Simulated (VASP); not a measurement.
A run of VASP 6.6.1 is set up as follows.

File POSCAR:

```
BaTiO3
1.0
    4.1535916700      0.0000000000      0.0000000000
    0.0000000000      4.1535916700      0.0000000000
    0.0000000000      0.0000000000      5.0356130000
Ba Ti O
1 1 3
Direct
    0.0000000000      0.0000000000      0.0000000000
    0.5000000000      0.5000000000      0.5000000000
    0.0000000000      0.5000000000      0.5000000000
    0.5000000000      0.0000000000      0.5000000000
    0.0000000000      0.0000000000      0.5000000000
```

File INCAR.step1:

```
SYSTEM = BaTiO3
ALGO = Normal ; EDIFF = 1E-5
ENCUT = 660 ; GGA = PE
GGA_COMPAT = .FALSE. ; ISMEAR = -1
LASPH = .TRUE. ; LCHARG = .FALSE.
LREAL = .FALSE. ; LWAVE = .TRUE.
NBANDS = 28 ; NELM = 120
PREC = Accurate ; SIGMA = 0.05
```

File INCAR.step2:

```
SYSTEM = BaTiO3
ALGO = Normal ; EDIFF = 1E-6
ENCUT = 660 ; GGA_COMPAT = .FALSE.
ISIF = 2 ; ISMEAR = -1
ISTART = 1 ; LASPH = .TRUE.
LCHARG = .FALSE. ; LMIXTAU = .TRUE.
LREAL = .FALSE. ; LWAVE = .FALSE.
METAGGA = R2SCAN ; NBANDS = 28
NELM = 120 ; PREC = Accurate
SIGMA = 0.05
```

File KPOINTS:

```
k-points
0
G
  6 6 4
  0 0 0
```

Potentials or basis: VASP PAW PBE potentials, release 64 (Ba_sv, Ti_sv, O).

The run is started by

```console
$ cat potpaw_PBE.64/Ba_sv/POTCAR potpaw_PBE.64/Ti_sv/POTCAR potpaw_PBE.64/O/POTCAR > POTCAR
$ cp INCAR.step1 INCAR
$ mpirun -np 1 vasp_std > vasp.out
$ cp INCAR.step2 INCAR
$ mpirun -np 1 vasp_std > vasp.out
```

**Question.** Estimate the band gap on the k mesh.

**Answer.** Zero (bands 20 and 21 overlap by 2.05 eV).

**Question.** Estimate the pressure.

**Answer.** -4.0 GPa.

Stress tensor (GPa, compression positive):
```
-5.10  0.00  0.00
 0.00 -5.10  0.00
 0.00  0.00 -1.87
```

Caveat: the cell stands under tension; the PAW data sets were made with another functional, which shifts forces and pressure a little; spin-orbit coupling is left out, which moves the levels of the heavy elements.

Timing: the r2SCAN single point behind this (5 atoms in its input) needed 5.9 min on one MPI rank of Intel Xeon Platinum 8375C (Ice Lake). The host was shared with other jobs.
